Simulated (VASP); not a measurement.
# BiB (zincblende type) (F-43m) in VASP: further runs

The runs below take BiB (zincblende type) through relaxation of cell and atoms, single point, with PBE.

Everything below comes from runs of VASP 6.6.1. Logs are shortened: lines on timing, memory, paths and dates and some standing lists are left out, and cuts for length are marked.

### Step 1. The cell of the first run

Symmetry: F-43m, No. 216, cubic system. Conventional cell: a = 4.209 Å, b = 4.209 Å, c = 4.209 Å, α = 90.00°, β = 90.00°, γ = 90.00°. B (site symmetry -43m) has 4 Bi at 1.82 Å within 2.4 Å. Bi (site symmetry -43m) has 4 B at 1.82 Å within 2.4 Å.

### Step 2. Relaxation of cell and atoms, PBE, target pressure 290 GPa, at which the enthalpy is minimised

File INCAR:

```
PREC     = Accurate       # precision mode
ENCUT    = 600            # plane-wave cutoff, eV
EDIFF    = 1E-6           # SCF threshold, eV
ISMEAR   = -1             # smearing method
SIGMA    = 0.1            # smearing width, eV
LREAL    = False          # projectors in reciprocal space
LASPH    = True           # aspherical terms in the spheres
NELM     = 80             # most SCF steps
ALGO     = Normal         # electronic algorithm
ISIF     = 3              # what is computed and relaxed
LWAVE    = False          # write WAVECAR
LCHARG   = False          # write CHGCAR
GGA      = PE             # functional
IBRION   = 2              # ionic algorithm
NSW      = 60             # ionic steps
EDIFFG   = -0.005         # ionic threshold
PSTRESS  = 2900.0
```

File KPOINTS:

```
Automatic mesh
0
Gamma
  15 15 15
```

File POSCAR:

```
BiB
1.0
    0.0000000000      2.1046368756      2.1046368756
    2.1046368756      0.0000000000      2.1046368756
    2.1046368756      2.1046368756      0.0000000000
B Bi
1 1
Direct
    0.0000000000      0.0000000000      0.0000000000
    0.2500000000      0.2500000000      0.2500000000
```

Potentials or basis: VASP PAW PBE potentials, release 64 (B, Bi_d).

Run with:

```sh
cat potpaw_PBE.64/B/POTCAR potpaw_PBE.64/Bi_d/POTCAR > POTCAR
mpirun -np 1 vasp_std > vasp.out
```

OUTCAR:

```text
PREC = Accurate
   ENCUT = 600
   EDIFF = 1E-6
   ISMEAR = -1
   LREAL = False
   LASPH = True
   NELM = 80
   ISIF = 3
   GGA = PE
   IBRION = 2
   NSW = 60
   EDIFFG = -0.005
   PSTRESS = 2900.0

 ion  position               nearest neighbor table
   1  0.000  0.000  0.000-   2 1.82   2 1.82   2 1.82   2 1.82
   2  0.250  0.250  0.250-   1 1.82   1 1.82   1 1.82   1 1.82

  LATTYP: Found a face centered cubic cell.
 ALAT       =     4.2092737512

  Lattice vectors:

 A1 = (   0.0000000000,   2.1046368756,   2.1046368756)
 A2 = (   2.1046368756,   0.0000000000,   2.1046368756)
 A3 = (   2.1046368756,   2.1046368756,   0.0000000000)

Analysis of symmetry for initial positions (statically):
=====================================================================
 Subroutine PRICEL returns:
 Original cell was already a primitive cell.

 Routine SETGRP: Setting up the symmetry group for a
 face centered cubic supercell.

 Subroutine GETGRP returns: Found 24 space group operations
 (whereof 24 operations were pure point group operations)
 out of a pool of 48 trial point group operations.

The static configuration has the point symmetry T_d .

Analysis of symmetry for dynamics (positions and initial velocities):
=====================================================================
 Subroutine PRICEL returns:
 Original cell was already a primitive cell.

 Routine SETGRP: Setting up the symmetry group for a
 face centered cubic supercell.

 Subroutine GETGRP returns: Found 24 space group operations
 (whereof 24 operations were pure point group operations)
 out of a pool of 48 trial point group operations.

The dynamic configuration has the point symmetry T_d .

 Subroutine INISYM returns: Found 24 space group operations
 (whereof 24 operations are pure point group operations),
 and found     1 'primitive' translations

----------------------------------------------------------------------------------------

                                     Primitive cell

  volume of cell :      18.6450

  direct lattice vectors                    reciprocal lattice vectors
     0.000000000  2.104636876  2.104636876    -0.237570673  0.237570673  0.237570673
     2.104636876  0.000000000  2.104636876     0.237570673 -0.237570673  0.237570673
     2.104636876  2.104636876  0.000000000     0.237570673  0.237570673 -0.237570673

  length of vectors
     2.976406013  2.976406013  2.976406013     0.411484477  0.411484477  0.411484477

  position of ions in fractional coordinates (direct lattice)
     0.000000000  0.000000000  0.000000000
     0.250000000  0.250000000  0.250000000

  ion indices of the primitive-cell ions
   primitive index   ion index
                 1           1
                 2           2

----------------------------------------------------------------------------------------

 KPOINTS: Automatic mesh

Automatic generation of k-mesh.
 Grid dimensions read from file:
 generate k-points for:   15   15   15

 Generating k-lattice:

  Cartesian coordinates                     Fractional coordinates (reciprocal lattice)
    -0.015838045  0.015838045  0.015838045     0.066666667  0.000000000  0.000000000
     0.015838045 -0.015838045  0.015838045     0.000000000  0.066666667  0.000000000
     0.015838045  0.015838045 -0.015838045     0.000000000  0.000000000  0.066666667

  Length of vectors
     0.027432298  0.027432298  0.027432298

  Shift w.r.t. Gamma in fractional coordinates (k-lattice)
     0.000000000  0.000000000  0.000000000

 Subroutine IBZKPT returns following result:
 ===========================================

 Found    120 irreducible k-points:

 Following reciprocal coordinates:
            Coordinates               Weight
  0.000000  0.000000  0.000000      1.000000
  0.066667  0.000000  0.000000      8.000000
  0.133333  0.000000  0.000000      8.000000
  0.200000  0.000000  0.000000      8.000000
  0.266667  0.000000  0.000000      8.000000
  0.333333  0.000000  0.000000      8.000000
[... 16 lines left out ...]
  0.133333  0.133333  0.000000      6.000000
  0.200000  0.133333  0.000000     24.000000
 [... further k-points ...]
   k-points           NKPTS =    120   k-points in BZ     NKDIM =    120   number of bands    NBANDS=     13
   number of dos      NEDOS =    301   number of ions     NIONS =      2
   total plane-waves  NPLWV =  13824
   dimension x,y,z NGX =    24 NGY =   24 NGZ =   24
   dimension x,y,z NGXF=    48 NGYF=   48 NGZF=   48
   ions per type =               1   1
   NGX,Y,Z   is equivalent  to a cutoff of  13.41, 13.41, 13.41 a.u.
   NGXF,Y,Z  is equivalent  to a cutoff of  26.81, 26.81, 26.81 a.u.
 SYSTEM =  unknown system
   PREC   = accura    normal or accurate (medium, high low for compatibility)
   ISTART =      0    job   : 0-new  1-cont  2-samecut
   ICHARG =      2    charge: 1-file 2-atom 10-const
   ISPIN  =      1    spin polarized calculation?
   LNONCOLLINEAR =      F non collinear calculations
   LSORBIT =      F    spin-orbit coupling
   LASPH  =      T    aspherical Exc in radial PAW
   ENCUT  =  600.0 eV  44.10 Ry    6.64 a.u.   5.94  5.94  5.94*2*pi/ulx,y,z
   NELM   =     80;   NELMIN=  2; NELMDL= -5     # of ELM steps
   EDIFF  = 0.1E-05   stopping-criterion for ELM
   LREAL  =      F    real-space projection
   EDIFFG = -.5E-02   stopping-criterion for IOM
   NSW    =     60    number of steps for IOM
   IBRION =      2    ionic relax: 0-MD 1-quasi-New 2-CG
   NFREE  =      1    steps in history (QN), initial steepest desc. (CG)
   ISIF   =      3    stress and relaxation
   ISYM   =      2    0-nonsym 1-usesym 2-fastsym
   POTIM  = 0.5000    time-step for ionic-motion
   TEBEG  =    0.0;   TEEND  =   0.0 temperature during run
   PSTRESS= 2900.0 pullay stress
   NELECT =      18.0000    total number of electrons
   NUPDOWN=      -1.0000    fix difference up-down
   EMIN   =  10.00;   EMAX   =-10.00  energy-range for DOS
   EFERMI =   0.00;   METHOD = LEGACY
   ISMEAR =    -1;   SIGMA  =   0.10  broadening in eV -4-tet -1-fermi 0-gaus
   EFERMI_NEDOS =   21; number of points for ismear=-14 and -15
   IALGO  =     38    algorithm
   IMIX   =      4    mixing-type and parameters
     AMIX     =   0.40;   BMIX     =  1.00
     AMIX_MAG =   1.60;   BMIX_MAG =  1.00
  volume/ion in A,a.u.               =       9.32        62.91
  Fermi-wavevector in a.u.,A,eV,Ry     =   1.618000  3.057576 35.619014  2.617924
  Thomas-Fermi vector in A             =   2.712334
   LORBIT       =      0    0 simple, 1 ext, 2 COOP (PROOUT), +10 PAW based schemes
   GGA     = PE    functional components
   LHFCALC =     F    Hartree Fock is set to
   AEXX    =    0.0000 exact exchange contribution
   IVDW    =     0    specifies the selected vdW correction
   LEPSILON=     F    determine dielectric tensor
   LRPA    =     F    only Hartree local field effects (RPA)
 conjugate gradient relaxation of ions
 non-spin polarized calculation
  energy-cutoff  :      600.00
  volume of cell :       18.64
 maximum number of plane-waves:       635
   NGX = 11   NGY = 11   NGZ = 11

--------------------------------------- Ionic step        1  -------------------------------------------

 number of electron      18.0000001 magnetization

 Free energy of the ion-electron system (eV)
  ---------------------------------------------------
  ext. energy  EPLUGINS =         0.00000000
  ---------------------------------------------------
  free energy    TOTEN  =         3.57423644 eV

  energy without entropy =        3.57478253  energy(sigma->0) =        3.57450948

------------------------ aborting loop because EDIFF is reached ----------------------------------------

  FORCE on cell =-STRESS in cart. coord.  units (eV):
  Direction    XX          YY          ZZ          XY          YZ          ZX
  --------------------------------------------------------------------------------------
  -------------------------------------------------------------------------------------
  Total       40.8845920     40.8845920     40.8845920      0.0000000     -0.0000000     -0.0000000
  in kB     3513.2473577   3513.2473577   3513.2473577      0.0000000     -0.0000000     -0.0000000
  external PRESSURE =     613.2473577 kB  Pullay stress =    2900.0000000 kB
[... 97 lines left out ...]
  energy  without entropy=        0.8508445900  energy(sigma->0) =        0.85053250

  enthalpy is  TOTEN    =        37.1339884288 eV   P V=       36.2837680153

[... ionic steps 4 to 12 ...]

--------------------------------------- Ionic step       13  -------------------------------------------

 number of electron      18.0000004 magnetization

------------------------ aborting loop because EDIFF is reached ----------------------------------------
[... 71 lines left out ...]
--------------------------------------- Ionic step       15  -------------------------------------------

 number of electron      18.0000004 magnetization

 Free energy of the ion-electron system (eV)
  ---------------------------------------------------
  ext. energy  EPLUGINS =         0.00000000
  ---------------------------------------------------
  free energy    TOTEN  =         1.38238374 eV

  energy without entropy =        1.38299390  energy(sigma->0) =        1.38268882

 E-fermi :  20.3632     XC(G=0): -13.8959

 val. band max:       20.2017231994   @ k =   0.0000   0.0000   0.0000
 cond. band min:      20.6550237994   @ k =   0.4000   0.4000   0.0000
 fundamental gap:      0.4533006000
 Fermi energy:        20.3631821376

 k-point     1 :       0.0000    0.0000    0.0000
  band No.  band energies     occupation
      1      -6.7621      2.00000
      2      -6.7621      2.00000
      3      -6.7621      2.00000
      4      -5.9000      2.00000
      5      -5.9000      2.00000
      6      -2.8851      2.00000
      7      20.2017      1.66810
      8      20.2017      1.66810
      9      20.2017      1.66810
     10      22.7915      0.00000
     11      24.0990      0.00000
     12      24.0990      0.00000
     13      24.0990      0.00000
[... 354 lines left out ...]
  band No.  band energies     occupation
      1      -6.8389      2.00000
      2      -6.5519      2.00000
      3      -6.5448      2.00000
      4      -6.0350      2.00000
      5      -5.8192      2.00000
      6      -1.8092      2.00000
      7      16.3072      2.00000
      8      17.1881      2.00000
      9      18.4336      2.00000
     10      22.1840      0.00000
     11      23.2549      0.00000
     12      26.2046      0.00000
     13      26.4911      0.00000

 [... further k-points ...]

------------------------ aborting loop because EDIFF is reached ----------------------------------------

  FORCE on cell =-STRESS in cart. coord.  units (eV):
  Direction    XX          YY          ZZ          XY          YZ          ZX
  --------------------------------------------------------------------------------------
  -------------------------------------------------------------------------------------
  Total       35.7354425     35.7354425     35.7354425     -0.0000000     -0.0000000     -0.0000000
  in kB     2899.8324695   2899.8324695   2899.8324695     -0.0000000     -0.0000000     -0.0000000
  external PRESSURE =      -0.1675305 kB  Pullay stress =    2900.0000000 kB
[... 21 lines left out ...]
  energy  without entropy=        1.3829938962  energy(sigma->0) =        1.38268882

  enthalpy is  TOTEN    =        37.1198907243 eV   P V=       35.7375069853

 reached required accuracy - stopping structural energy minimisation
```

It took 62 s on 1 thread of Intel Xeon 8481C, shared host; peak memory 0.17 GiB.

Results:

```
Free energy                                                : 1.3824 eV
Relaxed volume                                             : 9.87 Å³/atom
Relaxed cell                                               : a = 3.034 Å, b = 3.034 Å, c = 3.034 Å, α = 60.00°, β = 60.00°, γ = 60.00°
Space group after relaxing (to 0.1 Å)                      : F-43m (No. 216)
Energy change on relaxing (the run minimises the enthalpy) : -1095.9 meV/atom
Ionic steps                                                : 15
Pressure after relaxing                                    : 290.0 GPa
Band gap on the k mesh                                     : 0.45 eV (least direct gap 2.59 eV)
```

The path:
```csv
step,energy change (eV),largest force (eV/Å),pressure (GPa),volume (Å³)
1,0.0000,0.0000,351.32,18.64
2,-11.1006,0.0000,52.87,30.03
3,-2.7240,0.0000,275.24,20.05
4,-2.2068,0.0000,289.53,19.75
5,-2.1659,0.0000,290.65,19.73
6,-2.1678,0.0000,290.65,19.73
7,-2.1736,0.0000,290.47,19.73
8,-2.1737,0.0000,290.45,19.73
9,-2.1738,0.0000,290.45,19.73
10,-2.1741,0.0000,290.44,19.73
11,-2.1747,0.0000,290.43,19.73
12,-2.1758,0.0000,290.41,19.74
13,-2.1781,0.0000,290.38,19.74
14,-2.1827,0.0000,290.21,19.74
15,-2.1919,0.0000,289.98,19.74
```

Final structure:
```xyz
2
Lattice="0.0000 2.1452 2.1452 2.1452 0.0000 2.1452 2.1452 2.1452 0.0000" Properties=species:S:1:pos:R:3 pbc="T T T"
B     0.0000    0.0000    0.0000
Bi    1.0726    1.0726    1.0726
```

Caveat: the cell is relaxed towards a set pressure, so the run minimises the enthalpy, not the energy; spin-orbit coupling is left out, which moves the levels of the heavy elements; an odd mesh through Γ misses points on the zone boundary, where band edges can lie.

(Part 1 of 2 ends here.)
